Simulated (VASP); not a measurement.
# Si2Bi (P6_3/mmc) in VASP: notebook

Runs on Si2Bi. Level: PBE. Tasks: single point, relaxation of cell and atoms.

Everything below comes from runs of VASP 6.6.1. Logs are shortened: lines on timing, memory, paths and dates and some standing lists are left out, and cuts for length are marked.

## (1) The cell of the first run

It takes space group P6_3/mmc (No. 194, hexagonal). The conventional cell has a = 5.105 Å, b = 5.105 Å, c = 5.810 Å, α = 90.00°, β = 90.00°, γ = 120.00°. Within 3.8 Å of Si (site symmetry -3m) lie 8 Si at 2.90 to 3.29 Å and 6 Bi at 3.29 Å. Within 3.8 Å of Si (site symmetry -6m2) lie 5 Bi at 2.90 to 2.95 Å and 6 Si at 3.29 Å. Bi (site symmetry -6m2) has 11 Si at 2.90 to 3.29 Å within 3.8 Å.

The cell was generated, and may not be a known phase.

## (2) Single point, PBE

INCAR

```
PREC = Accurate ; ENCUT = 520
EDIFF = 1E-6 ; ISMEAR = 0
SIGMA = 0.1 ; LREAL = F
LASPH = T ; NELM = 100
ALGO = Fast ; ISIF = 2
LWAVE = F ; LCHARG = F
GGA = PE ; NBANDS = 32
```

KPOINTS

```
regular mesh
0
Gamma
  12 12 6
```

POSCAR

```
Si2Bi
1.0
    5.1045793205      0.0000000000      0.0000000000
   -2.5522896602      4.4206953672      0.0000000000
    0.0000000000      0.0000000000      5.8098170900
Si Bi
4 2
Direct
    0.0000000000      0.0000000000      0.0000000000
    0.0000000000      0.0000000000      0.5000000000
    0.6666666667      0.3333333333      0.2500000000
    0.3333333333      0.6666666667      0.7500000000
    0.6666666667      0.3333333333      0.7500000000
    0.3333333333      0.6666666667      0.2500000000
```

Potentials or basis: VASP PAW PBE potentials, release 64 (Si, Bi_d).

Run with:

```
$ cat potpaw_PBE.64/Si/POTCAR potpaw_PBE.64/Bi_d/POTCAR > POTCAR
$ mpirun -np 1 vasp_std > vasp.out
```

OUTCAR:

```text
PREC = Accurate
   ENCUT = 520
   EDIFF = 1E-6
   ISMEAR = 0
   LREAL = F
   LASPH = T
   NELM = 100
   ISIF = 2
   GGA = PE

 ion  position               nearest neighbor table
   1  0.000  0.000  0.000-   2 2.90   2 2.90   6 3.29   5 3.29   6 3.29   5 3.29   5 3.29   6 3.29

   2  0.000  0.000  0.500-   1 2.90   1 2.90   6 3.29   5 3.29   6 3.29   5 3.29   5 3.29   6 3.29

   3  0.667  0.333  0.250-   5 2.90   5 2.90   6 2.95   6 2.95   6 2.95
   4  0.333  0.667  0.750-   6 2.90   6 2.90   5 2.95   5 2.95   5 2.95
   5  0.667  0.333  0.750-   3 2.90   3 2.90   4 2.95   4 2.95   4 2.95   1 3.29   2 3.29   1 3.29
                             2 3.29   1 3.29   2 3.29
   6  0.333  0.667  0.250-   4 2.90   4 2.90   3 2.95   3 2.95   3 2.95   1 3.29   2 3.29   2 3.29
                             1 3.29   2 3.29   1 3.29

  LATTYP: Found a hexagonal cell.
 ALAT       =     5.1045793205
 C/A-ratio  =     1.1381578628

  Lattice vectors:

 A1 = (   5.1045793205,   0.0000000000,   0.0000000000)
 A2 = (  -2.5522896602,   4.4206953672,   0.0000000000)
 A3 = (   0.0000000000,   0.0000000000,   5.8098170900)

Analysis of symmetry for initial positions (statically):
=====================================================================
 Subroutine PRICEL returns:
 Original cell was already a primitive cell.

 Routine SETGRP: Setting up the symmetry group for a
 hexagonal supercell.

 Subroutine GETGRP returns: Found 24 space group operations
 (whereof 12 operations were pure point group operations)
 out of a pool of 24 trial point group operations.

The static configuration has the point symmetry D_3d.
 The point group associated with its full space group is D_6h.

Analysis of symmetry for dynamics (positions and initial velocities):
=====================================================================
 Subroutine PRICEL returns:
 Original cell was already a primitive cell.

 Routine SETGRP: Setting up the symmetry group for a
 hexagonal supercell.

 Subroutine GETGRP returns: Found 24 space group operations
 (whereof 12 operations were pure point group operations)
 out of a pool of 24 trial point group operations.

The dynamic configuration has the point symmetry D_3d.
 The point group associated with its full space group is D_6h.

 Subroutine INISYM returns: Found 24 space group operations
 (whereof 12 operations are pure point group operations),
 and found     1 'primitive' translations

----------------------------------------------------------------------------------------

                                     Primitive cell

  volume of cell :     131.1031

  direct lattice vectors                    reciprocal lattice vectors
     5.104579321  0.000000000  0.000000000     0.195902529  0.113104378  0.000000000
    -2.552289660  4.420695367  0.000000000     0.000000000  0.226208756  0.000000000
     0.000000000  0.000000000  5.809817090     0.000000000  0.000000000  0.172122458

  length of vectors
     5.104579321  5.104579320  5.809817090     0.226208756  0.226208756  0.172122458

  position of ions in fractional coordinates (direct lattice)
     0.000000000  0.000000000  0.000000000
     0.000000000  0.000000000  0.500000000
     0.666666667  0.333333333  0.250000000
     0.333333333  0.666666667  0.750000000
     0.666666667  0.333333333  0.750000000
     0.333333333  0.666666667  0.250000000

  ion indices of the primitive-cell ions
   primitive index   ion index
                 1           1
                 2           2
                 3           3
                 4           4
                 5           5
                 6           6

----------------------------------------------------------------------------------------

 KPOINTS: regular mesh

Automatic generation of k-mesh.
 Grid dimensions read from file:
 generate k-points for:   12   12    6

 Generating k-lattice:

  Cartesian coordinates                     Fractional coordinates (reciprocal lattice)
     0.016325211  0.009425365  0.000000000     0.083333333  0.000000000  0.000000000
     0.000000000  0.018850730  0.000000000     0.000000000  0.083333333  0.000000000
     0.000000000  0.000000000  0.028687076     0.000000000  0.000000000  0.166666667

  Length of vectors
     0.018850730  0.018850730  0.028687076

  Shift w.r.t. Gamma in fractional coordinates (k-lattice)
     0.000000000  0.000000000  0.000000000

 Subroutine IBZKPT returns following result:
 ===========================================

 Found     76 irreducible k-points:

 Following reciprocal coordinates:
            Coordinates               Weight
  0.000000  0.000000  0.000000      1.000000
  0.083333 -0.000000  0.000000      6.000000
  0.166667 -0.000000  0.000000      6.000000
  0.250000 -0.000000  0.000000      6.000000
  0.333333  0.000000  0.000000      6.000000
  0.416667  0.000000  0.000000      6.000000
[... 16 lines left out ...]
  0.250000 -0.000000  0.166667     12.000000
[... 61 lines left out ...]

 Free energy of the ion-electron system (eV)
  ---------------------------------------------------
  ext. energy  EPLUGINS =         0.00000000
  ---------------------------------------------------
  free energy    TOTEN  =       -25.18030030 eV

  energy without entropy =      -25.16612459  energy(sigma->0) =      -25.17321245

 E-fermi :   7.9585     XC(G=0): -10.4331

 val. band max:        7.9402307244   @ k =   0.3333   0.2500   0.3333
 cond. band min:       7.9680655681   @ k =   0.3333   0.0000   0.0000
 fundamental gap:      0.0278348437
 Fermi energy:         7.9585138887

 k-point     1 :       0.0000    0.0000    0.0000
  band No.  band energies     occupation
      1     -14.9775      2.00000
      2     -14.9531      2.00000
      3     -14.9505      2.00000
      4     -14.9505      2.00000
      5     -14.9500      2.00000
      6     -14.9500      2.00000
[... 24 lines left out ...]
     31      11.5363      0.00000
     32      12.0433      0.00000

 k-point     2 :       0.0833   -0.0000    0.0000
  band No.  band energies     occupation
      1     -14.9773      2.00000
      2     -14.9548      2.00000
      3     -14.9511      2.00000
      4     -14.9504      2.00000
      5     -14.9490      2.00000
      6     -14.9487      2.00000
[... 24 lines left out ...]
     31      11.7726      0.00000
     32      12.1576      0.00000

 k-point     3 :       0.1667   -0.0000    0.0000
  band No.  band energies     occupation
      1     -14.9766      2.00000
      2     -14.9575      2.00000
      3     -14.9513      2.00000
      4     -14.9499      2.00000
      5     -14.9496      2.00000
      6     -14.9477      2.00000
[... 24 lines left out ...]
     31      12.1111      0.00000
     32      12.7552      0.00000

 k-point     4 :       0.2500   -0.0000    0.0000
  band No.  band energies     occupation
      1     -14.9758      2.00000
      2     -14.9599      2.00000
      3     -14.9512      2.00000
      4     -14.9508      2.00000
      5     -14.9492      2.00000
      6     -14.9469      2.00000
[... 24 lines left out ...]
     31      12.4019      0.00000
     32      12.6909      0.00000

 k-point     5 :       0.3333    0.0000    0.0000
  band No.  band energies     occupation
      1     -14.9750      2.00000
      2     -14.9617      2.00000
      3     -14.9518      2.00000
      4     -14.9509      2.00000
      5     -14.9485      2.00000
      6     -14.9461      2.00000
[... 584 lines left out ...]
     31      12.2445      0.00000
     32      12.4044      0.00000

 k-point    22 :       0.1667   -0.0000    0.1667
  band No.  band energies     occupation
      1     -14.9746      2.00000
      2     -14.9578      2.00000
      3     -14.9548      2.00000
      4     -14.9531      2.00000
      5     -14.9501      2.00000
      6     -14.9494      2.00000
[... 24 lines left out ...]
     31      12.7190      0.00000
     32      13.0956      0.00000

 k-point    23 :       0.2500   -0.0000    0.1667
  band No.  band energies     occupation
      1     -14.9739      2.00000
      2     -14.9595      2.00000
      3     -14.9542      2.00000
      4     -14.9522      2.00000
      5     -14.9493      2.00000
      6     -14.9477      2.00000
[... 24 lines left out ...]
     31      11.9934      0.00000
     32      13.2025      0.00000

 k-point    24 :       0.3333    0.0000    0.1667
  band No.  band energies     occupation
      1     -14.9732      2.00000
      2     -14.9610      2.00000
      3     -14.9534      2.00000
      4     -14.9509      2.00000
      5     -14.9493      2.00000
      6     -14.9461      2.00000
[... 24 lines left out ...]
     31      12.2073      0.00000
     32      12.4491      0.00000

 [... further k-points ...]

------------------------ aborting loop because EDIFF is reached ----------------------------------------

  FORCE on cell =-STRESS in cart. coord.  units (eV):
  Direction    XX          YY          ZZ          XY          YZ          ZX
  --------------------------------------------------------------------------------------
  -------------------------------------------------------------------------------------
  Total       -0.0429702     -0.0429702     -0.0556686     -0.0000000     -0.0000000      0.0000000
  in kB       -0.5251274     -0.5251274     -0.6803114     -0.0000000     -0.0000000      0.0000000
  external PRESSURE =      -0.5768554 kB  Pullay stress =       0.0000000 kB

 VOLUME and BASIS-vectors are now :
 -----------------------------------------------------------------------------
  energy-cutoff  :      520.00
  volume of cell :      131.10
      direct lattice vectors                 reciprocal lattice vectors
     5.104579321  0.000000000  0.000000000     0.195902529  0.113104378  0.000000000
    -2.552289660  4.420695367  0.000000000     0.000000000  0.226208756  0.000000000
     0.000000000  0.000000000  5.809817090     0.000000000  0.000000000  0.172122458

 POSITION                                       TOTAL-FORCE (eV/Angst)
 -----------------------------------------------------------------------------------
      0.00000      0.00000      0.00000         0.000000     -0.000000      0.000000
      0.00000      0.00000      2.90491         0.000000     -0.000000      0.000000
      2.55229      1.47357      1.45245         0.000000     -0.000000      0.000000
     -0.00000      2.94713      4.35736         0.000000      0.000000      0.000000
      2.55229      1.47357      4.35736         0.000000     -0.000000      0.000000
     -0.00000      2.94713      1.45245        -0.000000     -0.000000      0.000000
 -----------------------------------------------------------------------------------
    total drift:                                0.000000     -0.000000      0.000000

  FREE ENERGIE OF THE ION-ELECTRON SYSTEM (eV)
  ---------------------------------------------------
  free  energy   TOTEN  =       -25.1803003044 eV

  energy  without entropy=      -25.1661245950  energy(sigma->0) =      -25.17321245
```

Wall time 8 min (1 thread of Oxide Virtual Turin-like, shared host); peak memory 0.39 GiB.

Results:

```yaml
Free_energy: -25.1803 eV
Pressure: -0.1 GPa
Band_gap_on_the_k_mesh: zero (bands 23 and 24 overlap by 3.32 eV)
```

Caveat: spin-orbit coupling is left out, which moves the levels of the heavy elements.

## (3) Relaxation of cell and atoms, PBE

This run uses another cell than the first one, of 20.22 Å³/atom.

INCAR

```
PREC     = Accurate       # precision mode
ENCUT    = 600            # plane-wave cutoff, eV
EDIFF    = 1E-7           # SCF threshold, eV
ISMEAR   = 0              # smearing method
SIGMA    = 0.1            # smearing width, eV
LREAL    = False          # projectors in reciprocal space
LASPH    = True           # aspherical terms in the spheres
NELM     = 80             # most SCF steps
ALGO     = Normal         # electronic algorithm
ISIF     = 3              # what is computed and relaxed
LWAVE    = False          # write WAVECAR
LCHARG   = False          # write CHGCAR
GGA      = PE             # functional
IBRION   = 2              # ionic algorithm
NSW      = 90             # ionic steps
EDIFFG   = -0.04          # ionic threshold
```

KPOINTS

```
Automatic mesh
0
Gamma
  6 6 4
```

POSCAR

```
Si2Bi
1.0
    4.6954797500      0.0000000000      0.0000000000
   -2.3477398700      4.0664047400      0.0000000000
    0.0000000000      0.0000000000      6.3535289400
Si Bi
4 2
Direct
    0.0000000000      0.0000000000      0.0000000000
    0.0000000000      0.0000000000      0.5000000000
    0.6666666700      0.3333333300      0.2500000000
    0.3333333300      0.6666666700      0.7500000000
    0.6666666700      0.3333333300      0.7500000000
    0.3333333300      0.6666666700      0.2500000000
```

Potentials or basis: VASP PAW PBE potentials, release 64 (Si, Bi_d).

Run with:

```
$ cat potpaw_PBE.64/Si/POTCAR potpaw_PBE.64/Bi_d/POTCAR > POTCAR
$ mpirun -np 1 vasp_std > vasp.out
```

Run time: 10 min. Hardware: 1 thread of Oxide Virtual Turin-like, shared host; peak memory 0.29 GiB.

The run converged. Its results:

| Quantity | Value |
| --- | --- |
| Free energy | -25.2145 eV |
| Relaxed volume | 21.85 Å³/atom |
| Relaxed cell | a = 5.023 Å, b = 5.023 Å, c = 5.999 Å, α = 90.00°, β = 90.00°, γ = 120.00° |
| Space group after relaxing (to 0.1 Å) | P6_3/mmc (No. 194) |
| Energy gained by relaxing | 120.1 meV/atom |
| Ionic steps | 7 |
| Pressure after relaxing | 0.0 GPa |
| Band gap on the k mesh | zero (bands 23 and 24 overlap by 3.56 eV) |

Stress tensor (GPa, compression positive):
```
 0.05  0.00  0.00
 0.00  0.05  0.00
 0.00  0.00 -0.12
```

The path:
```tsv
step	energy change (eV)	largest force (eV/Å)	pressure (GPa)	volume (Å³)
1	0.0000	0.0000	7.98	121.31
2	-0.5214	0.0000	-3.10	139.62
3	-0.5260	0.0000	-2.08	137.25
4	-0.7026	0.0000	-1.60	134.56
5	-0.7038	0.0000	-1.54	134.39
6	-0.7195	0.0000	0.38	130.29
7	-0.7205	0.0000	-0.01	131.08
```

Final structure:
```yaml
crystal:
  lattice:
    - [5.02284, 0.00000, 0.00000]
    - [-2.51142, 4.34990, 0.00000]
    - [0.00000, 0.00000, 5.99940]
  atoms:
    - { symbol: Si, position: [0.00000, 0.00000, 0.00000] }
    - { symbol: Si, position: [0.00000, 0.00000, 0.50000] }
    - { symbol: Si, position: [0.66667, 0.33333, 0.25000] }
    - { symbol: Si, position: [0.33333, 0.66667, 0.75000] }
    - { symbol: Bi, position: [0.66667, 0.33333, 0.75000] }
    - { symbol: Bi, position: [0.33333, 0.66667, 0.25000] }
```

Levels at points of the mesh, in eV from the Fermi level:
| k point | band 20 | band 21 | band 22 | band 23 | band 24 | band 25 | band 26 | band 27 |
| --- | --- | --- | --- | --- | --- | --- | --- | --- |
| (0.00, 0.00, 0.00) | -3.12 | -1.90 | -1.49 | -1.20 | -1.19 | -1.19 | 0.36 | 0.36 |
| (0.50, 0.00, 0.00) | -2.53 | -2.39 | -0.26 | 0.41 | 0.56 | 2.11 | 2.32 | 2.91 |
| (0.00, 0.00, 0.50) | -2.85 | -2.13 | -2.13 | -2.00 | -2.00 | -2.00 | -2.00 | 2.79 |
| (0.50, 0.00, 0.50) | -1.16 | -0.80 | -0.80 | 1.56 | 1.56 | 1.74 | 1.74 | 1.97 |

Caveat: spin-orbit coupling is left out, which moves the levels of the heavy elements.

## (4) Single point, PBE

INCAR

```
ALGO = Fast
EDIFF = 1E-7
ENCUT = 520
GGA = PE
ISIF = 2
ISMEAR = 0
LASPH = T
LCHARG = F
LREAL = F
LWAVE = F
NBANDS = 32
NELM = 60
PREC = Accurate
SIGMA = 0.1
```

KPOINTS

```
k-points
0
Gamma
  12 12 8
```

POSCAR

```
Si2Bi
1.0
    5.0932926194      0.0000000000      0.0000000000
   -2.5466463097      4.4109207974      0.0000000000
    0.0000000000      0.0000000000      5.8333549318
Si Bi
4 2
Direct
    0.0000000000      0.0000000000      0.0000000000
    0.0000000000      0.0000000000      0.5000000000
    0.6666666667      0.3333333333      0.2500000000
    0.3333333333      0.6666666667      0.7500000000
    0.6666666667      0.3333333333      0.7500000000
    0.3333333333      0.6666666667      0.2500000000
```

Run with:

```
$ cat potpaw_PBE.64/Si/POTCAR potpaw_PBE.64/Bi_d/POTCAR > POTCAR
$ mpirun -np 1 vasp_std > vasp.out
```

It took 14 min on 1 thread of Oxide Virtual Turin-like, shared host; peak memory 0.44 GiB.

It converged, with:

```yaml
Free_energy: -25.1800 eV
Pressure: -0.1 GPa
Band_gap_on_the_k_mesh: zero (bands 23 and 24 overlap by 3.36 eV)
```

Levels at points of the mesh, in eV from the Fermi level:
```tsv
k point	band 19	band 20	band 21	band 22	band 23	band 24	band 25	band 26	band 27	band 28
(0.00, 0.00, 0.00)	-3.25	-3.25	-2.07	-1.70	-1.58	-0.99	-0.99	0.46	0.46	1.31
(0.50, 0.00, 0.00)	-3.27	-2.74	-2.15	-0.15	0.08	0.22	1.89	2.01	2.76	3.25
(0.00, 0.00, 0.50)	-2.87	-2.87	-2.06	-2.06	-2.06	-2.06	-1.86	-1.86	2.91	2.91
(0.50, 0.00, 0.50)	-0.78	-0.78	-0.49	-0.49	1.30	1.30	1.44	1.44	2.09	2.09
```

Caveat: spin-orbit coupling is left out, which moves the levels of the heavy elements.

## (5) Summary

| task | cell | k mesh | cutoff (eV) | gap on the mesh (eV) | pressure (GPa) |
| --- | --- | --- | --- | --- | --- |
| single point | a = 5.105, b = 5.105, c = 5.810 Å, angles 90.0, 90.0, 120.0°, 6 atoms | 12 × 12 × 6 | 520 | none | -0.1 |
| relaxation of cell and atoms | relaxed from a = 4.695, b = 4.695, c = 6.354 Å, angles 90.0, 90.0, 120.0°, 6 atoms | 6 × 6 × 4 | 600 | none | 0.0 |
| single point | a = 5.093, b = 5.093, c = 5.833 Å, angles 90.0, 90.0, 120.0°, 6 atoms | 12 × 12 × 8 | 520 | none | -0.1 |

Alike in all rows: level PBE; potentials or basis VASP PAW PBE potentials, release 64 (Si, Bi_d); no spin polarisation; smearing gaussian 0.1 eV.

Caveats: spin-orbit coupling is left out, which moves the levels of the heavy elements.

Total energies depend on the potentials used, so only differences within one code and one set of settings carry meaning.

The gap in the log of VASP goes by the Fermi energy; the results here count the filled bands.